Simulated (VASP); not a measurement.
Input of a VASP 6.6.1 run:

POSCAR

```
BaTe
1.0
    0.0000000000      3.5323793482      3.5323793482
    3.5323793482      0.0000000000      3.5323793482
    3.5323793482      3.5323793482      0.0000000000
Ba Te
1 1
Direct
    0.0000000000      0.0000000000      0.0000000000
    0.5000000000      0.5000000000      0.5000000000
```

INCAR.step1

```
SYSTEM = BaTe
ALGO = Normal ; EDIFF = 1E-4
ENCUT = 520 ; GGA = PE
ISMEAR = 0 ; LASPH = .TRUE.
LCHARG = .FALSE. ; LREAL = .FALSE.
LWAVE = .TRUE. ; NBANDS = 15
NELM = 60 ; PREC = Accurate
SIGMA = 0.01
```

File INCAR.step2:

```
SYSTEM = BaTe
ALGO = Normal ; EDIFF = 1E-6
ENCUT = 520 ; ISIF = 2
ISMEAR = 0 ; ISTART = 1
LASPH = .TRUE. ; LCHARG = .TRUE.
LELF = .TRUE. ; LMIXTAU = .TRUE.
LREAL = .FALSE. ; LVHAR = .TRUE.
LWAVE = .FALSE. ; METAGGA = R2SCAN
NBANDS = 15 ; NELM = 60
PREC = Accurate ; SIGMA = 0.01
```

The input KPOINTS:

```
k-points
0
G
  6 6 6
  0 0 0
```

Potentials or basis: VASP PAW PBE potentials, release 64 (Ba_sv, Te).

Command:

```sh
$ cat potpaw_PBE.64/Ba_sv/POTCAR potpaw_PBE.64/Te/POTCAR > POTCAR
$ cp INCAR.step1 INCAR
$ mpirun -np 1 vasp_std > vasp.out
$ cp INCAR.step2 INCAR
$ mpirun -np 1 vasp_std > vasp.out
```

(1) Predict the pressure.

(2) What does it give for the band gap on the k mesh?

Results:

(1) 0.3 GPa.

(2) 1.93 eV (least direct gap 2.32 eV).

Caveat: the PAW data sets were made with another functional, which shifts forces and pressure a little; spin-orbit coupling is left out, which moves the levels of the heavy elements.

Timing: the r2SCAN single point behind this (2 atoms in its input) took 90 s of wall time on one MPI rank of Intel Xeon Platinum 8275CL (Skylake/Cascade Lake). The host was shared with other jobs, which can slow a run.
